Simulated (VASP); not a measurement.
A run of VASP 6.6.1 is set up as follows.

INCAR

```
SYSTEM = Zn2N
PREC = Accurate ; ENCUT = 600
EDIFF = 1E-6 ; ISMEAR = 0
SIGMA = 0.1 ; LREAL = .False.
LASPH = .True. ; NELM = 120
ALGO = Normal ; ISIF = 2
LWAVE = .False. ; LCHARG = .False.
GGA = PE ; NBANDS = 22
GGA_COMPAT = .False.
```

File KPOINTS:

```
regular mesh
0
Gamma
  8 8 8
  0 0 0
```

Contents of POSCAR:

```
Zn2N
1.0
   -1.3665190325      1.3665190325      4.7163380525
    1.3665190325     -1.3665190325      4.7163380525
    1.3665190325      1.3665190325     -4.7163380525
Zn N
2 1
Direct
    0.6343591554      0.6343591554      0.0000000000
    0.3656408446      0.3656408446      0.0000000000
    0.0000000000      0.0000000000      0.0000000000
```

Potentials or basis: VASP PAW PBE potentials, release 64 (Zn, N).

Command:

```bash
$ cat potpaw_PBE.64/Zn/POTCAR potpaw_PBE.64/N/POTCAR > POTCAR
$ mpirun -np 1 vasp_std > vasp.out
```

What does it give for the pressure?

0.4 GPa.

What does it give for the band gap on the k mesh?

Zero (an odd number of electrons rules out a gap without spin polarisation).

Estimate the largest force.

0.035 eV/Å.

Forces on the atoms (eV/Å):
```
Zn   0.000  0.000  0.035
Zn   0.000  0.000 -0.035
N    0.000  0.000  0.000
```

Timing: the PBE single point behind this (3 atoms in its input) took 4.3 min of wall time on one MPI rank of Intel Xeon 8481C. The host was shared with other jobs.
